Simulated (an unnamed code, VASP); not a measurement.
**One calculation of Ge4P3Ru, two programs**

```
Ge P Ru
1.0
     5.15507    0.00000    0.00000
     0.00000    5.15507    0.00000
     0.00000    0.00000    5.15507
Ge P Ru
4 3 1
Direct
  0.50000 0.00000 0.00000
  0.50000 0.50000 0.50000
  0.00000 0.00000 0.50000
  0.00000 0.50000 0.00000
  0.00000 0.50000 0.50000
  0.50000 0.50000 0.00000
  0.50000 0.00000 0.50000
  0.00000 0.00000 0.00000
```

Change from the starting cell: species swapped into the Zr4BN3 type (Pm-3m, No. 221).

Alike in both runs: task relaxation of cell and atoms; functional PBE; k mesh 8 × 8 × 8; occupations gaussian, width 0.1 eV; no spin polarisation.

|  | VASP | unnamed code |
| --- | --- | --- |
| version | VASP 6.6.1 | unnamed code |
| potentials or method | VASP PAW PBE potentials, release 64 (Ge_d, P, Ru_pv) | scalar-relativistic, plane waves, PAW |
| plane-wave cutoff (eV) | 600 | 420 |
| valence electrons in the cell | 85 | 87 |

VASP gave:

```
gap on the k mesh at the Fermi level, each at its own relaxed structure (eV)  : none
relaxed volume (Å³/atom)                                                      : 17.10
relaxed length of the cell vector where the two differ most in proportion (Å) : 5.152
```

Question: Estimate the unnamed code's values.

Answer: gap on the k mesh at the Fermi level, each at its own relaxed structure (eV): none; relaxed volume (Å³/atom): 17.09; relaxed length of the cell vector where the two differ most in proportion (Å): 5.152.

A gap of «none» marks a metal or a gap that the smearing closes. VASP's potentials hold 85 valence electrons a cell and the unnamed code's 87, so a difference there can come from the potentials and not from the codes.

Time and hardware:

|  | VASP | unnamed code |
| --- | --- | --- |
| wall time | not given | 29 s |
| run on | 1 core | 1 thread |
| processor | Intel Xeon Platinum 8488C (Sapphire Rapids) | Intel Xeon 6975P-C (Granite Rapids) |
| launch command | `mpirun -np 1 vasp_std > vasp.out` | `dft run input.yaml --threads 1 --pin off --max-ram 2048MiB --backend cpu --events-out ev --progress --plain --runs-dir out` |

Each run was timed once on a shared host, so it is rough. The unnamed code's time covers its whole relaxation, of 3 steps. The unnamed code was a development build.
